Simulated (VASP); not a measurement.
Write the native input for VASP 6.6.1 that does the following.

```yaml
Task: single point
Functional: r2SCAN
Potentials_or_basis: VASP PAW PBE potentials, release 64 (W_sv, S)
Cutoff: 520 eV
k_mesh: 12 × 12 × 1
Occupations: gaussian, width 0.01 eV
Spin: no spin polarisation
Dipole_correction: yes
Further_INCAR_settings: ALGO = Normal; EDIFF = 1e-06; NBANDS = 20
```

System: WS2, a slab with vacuum.

```xyz
3
Lattice="3.0849 0.0000 0.0000 -1.5425 2.6716 0.0000 0.0000 0.0000 30.8326" Properties=species:S:1:pos:R:3 pbc="T T T"
W     0.0000    1.7811    9.0000
S     1.5425    0.8905   10.5929
S     1.5425    0.8905    7.4071
```

This cell differs from its parent crystal: strain -3.0%.

The input as run:

POSCAR

```
WS2
1.0
    3.0849016993      0.0000000000      0.0000000000
   -1.5424508496      2.6716032398      0.0000000000
    0.0000000000      0.0000000000     30.8325707176
W S
1 2
Direct
    0.3333333333      0.6666666667      0.2918991116
    0.6666666667      0.3333333333      0.3435625034
    0.6666666667      0.3333333333      0.2402357198
```

INCAR.step1

```
PREC     = Accurate       # precision mode
ENCUT    = 520            # plane-wave cutoff, eV
ISMEAR   = 0              # smearing method
SIGMA    = 0.01           # smearing width, eV
LREAL    = False          # projectors in reciprocal space
LASPH    = True           # aspherical terms in the spheres
NELM     = 60             # most SCF steps
LDIPOL   = True         
IDIPOL   = 3            
DIPOL    = 0.5 0.5 0.292
NBANDS   = 20             # bands
GGA      = PE             # functional
ALGO     = Normal         # electronic algorithm
EDIFF    = 1E-4           # SCF threshold, eV
LWAVE    = True           # write WAVECAR
LCHARG   = False          # write CHGCAR
```

INCAR.step2

```
PREC     = Accurate       # precision mode
ENCUT    = 520            # plane-wave cutoff, eV
EDIFF    = 1E-6           # SCF threshold, eV
ISMEAR   = 0              # smearing method
SIGMA    = 0.01           # smearing width, eV
LREAL    = False          # projectors in reciprocal space
LASPH    = True           # aspherical terms in the spheres
NELM     = 60             # most SCF steps
ALGO     = Normal         # electronic algorithm
ISIF     = 2              # what is computed and relaxed
LWAVE    = False          # write WAVECAR
LCHARG   = False          # write CHGCAR
LDIPOL   = True         
IDIPOL   = 3            
DIPOL    = 0.5 0.5 0.292
METAGGA  = R2SCAN         # meta-GGA
LMIXTAU  = True         
NBANDS   = 20             # bands
ISTART   = 1
```

KPOINTS

```
regular mesh
0
Gamma
  12 12 1
```

Potentials or basis: VASP PAW PBE potentials, release 64 (W_sv, S).

Launch:

```bash
$ cat potpaw_PBE.64/W_sv/POTCAR potpaw_PBE.64/S/POTCAR > POTCAR
$ cp INCAR.step1 INCAR
$ mpirun -np 1 vasp_std > vasp.out
$ cp INCAR.step2 INCAR
$ mpirun -np 1 vasp_std > vasp.out
```

It gave:

The largest force is 0.031 eV/Å. The band gap on the k mesh is 2.06 eV (least direct gap 2.41 eV).

Caveat: the cell differs from its parent crystal (strain -3.0%); the PAW data sets were made with another functional, which shifts forces and pressure a little; spin-orbit coupling is left out, which moves the levels of the heavy elements.

It took 18 min on 1 thread of AMD EPYC 7R13, with other jobs on the host, peak memory 0.44 GiB.
